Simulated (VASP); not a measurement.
Input of a VASP 6.6.1 run:

File INCAR:

```
SYSTEM = Ba7Ti7AlO24
PREC = Accurate ; ENCUT = 520
EDIFF = 1E-6 ; ISMEAR = -1
SIGMA = 0.05 ; LREAL = Auto
LASPH = .True. ; NELM = 120
ALGO = Normal ; ISIF = 2
LWAVE = .False. ; LCHARG = .False.
GGA = PS ; NELECT = 302.0
ISYM = 0 ; NBANDS = 176
GGA_COMPAT = .False.
```

The input KPOINTS:

```
Automatic mesh
0
Gamma
  1 1 1
  0.25 0.25 0.25
```

File POSCAR:

```
Ba7Ti7AlO24
1.0
    7.9404200000      0.0000000000      0.0000000000
    0.0000000000      7.9404200000      0.0000000000
    0.0000000000      0.0000000000      7.9404200000
Ba Al Ti O
7 1 7 24
Direct
    0.0008670000      0.0016480000      0.5014680000
    0.0008420000      0.5020380000      0.0010700000
    0.0033760000      0.4998470000      0.4992680000
    0.5012410000      0.0016330000      0.0010780000
    0.4990480000      0.0041620000      0.4992730000
    0.4990120000      0.4998250000      0.0036180000
    0.4967090000      0.4975050000      0.4969190000
    0.2466460000      0.2474240000      0.2468790000
    0.2376610000      0.2384370000      0.7663180000
    0.2376590000      0.7668540000      0.2378850000
    0.2572840000      0.7456730000      0.7451130000
    0.7660810000      0.2384420000      0.2378950000
    0.7448850000      0.2580870000      0.7451140000
    0.7448990000      0.7456850000      0.2575030000
    0.7630590000      0.7638520000      0.7632810000
    0.2518940000      0.2526930000      0.0005170000
    0.2478730000      0.2486740000      0.4949450000
    0.2536380000      0.7488750000      0.0025950000
    0.2497790000      0.7523640000      0.5033990000
    0.7480730000      0.2544170000      0.0026070000
    0.7515690000      0.2505890000      0.5034010000
    0.7452870000      0.7460940000      0.9971660000
    0.7494790000      0.7502620000      0.4956460000
    0.0002810000      0.2526900000      0.2521340000
    0.0023610000      0.2544300000      0.7483240000
    0.0023530000      0.7488830000      0.2538750000
    0.9969290000      0.7460930000      0.7455340000
    0.4946950000      0.2486780000      0.2481020000
    0.5031540000      0.2505820000      0.7518060000
    0.5031600000      0.7523630000      0.2500300000
    0.4954050000      0.7502700000      0.7497050000
    0.2518970000      0.0010630000      0.2521460000
    0.2536370000      0.0031600000      0.7483140000
    0.2478560000      0.4955150000      0.2481090000
    0.2497730000      0.5039560000      0.7518100000
    0.7480780000      0.0031570000      0.2538910000
    0.7452860000      0.9977260000      0.7455280000
    0.7515640000      0.5039670000      0.2500150000
    0.7494700000      0.4962080000      0.7497230000
```

Potentials or basis: VASP PAW PBE potentials, release 64 (Ba_sv, Al, Ti_sv, O).

Run with:

```sh
$ cat potpaw_PBE.64/Ba_sv/POTCAR potpaw_PBE.64/Al/POTCAR potpaw_PBE.64/Ti_sv/POTCAR potpaw_PBE.64/O/POTCAR > POTCAR
$ mpirun -np 1 vasp_std > vasp.out
```

Question: Estimate the largest force.

Answer: 0.173 eV/Å.

Forces in eV/Å, atoms in the order of the input:
```
Ba  -0.002 -0.002  0.025
Ba  -0.001  0.023  0.000
Ba  -0.008 -0.016 -0.014
Ba   0.024 -0.002 -0.001
Ba  -0.015 -0.007 -0.015
Ba  -0.013 -0.015 -0.008
Ba  -0.031 -0.031 -0.029
Al   0.067  0.066  0.067
Ti  -0.011 -0.013 -0.167
Ti  -0.016 -0.163 -0.020
Ti  -0.132  0.073  0.077
Ti  -0.167 -0.014 -0.011
Ti   0.077 -0.134  0.077
Ti   0.078  0.077 -0.131
Ti   0.033  0.033  0.033
O   -0.044 -0.045  0.123
O    0.030  0.027 -0.002
O   -0.019  0.007 -0.053
O    0.014 -0.002 -0.021
O    0.006 -0.017 -0.052
O    0.001  0.015 -0.022
O    0.042  0.039  0.027
O   -0.005  0.000  0.069
O    0.123 -0.046 -0.046
O   -0.054 -0.017  0.006
O   -0.053  0.007 -0.019
O    0.026  0.041  0.041
O   -0.001  0.028  0.029
O   -0.020  0.015  0.001
O   -0.021 -0.002  0.014
O    0.066 -0.001 -0.002
O   -0.045  0.126 -0.045
O   -0.018 -0.053  0.006
O    0.030 -0.003  0.029
O    0.013 -0.020  0.002
O    0.007 -0.053 -0.019
O    0.041  0.025  0.041
O    0.002 -0.020  0.014
O   -0.003  0.075 -0.002
```

Caveat: the k points lie up to 0.40 Å⁻¹ apart; the cell carries a net charge on a neutralising background, which shifts energy and pressure; the PAW data sets were made with another functional, which shifts forces and pressure a little.

The PBEsol single point behind this (39 atoms in its input) took 19 min of wall time on one MPI rank of virtual AMD Turin. The host was shared, so the time is rough.
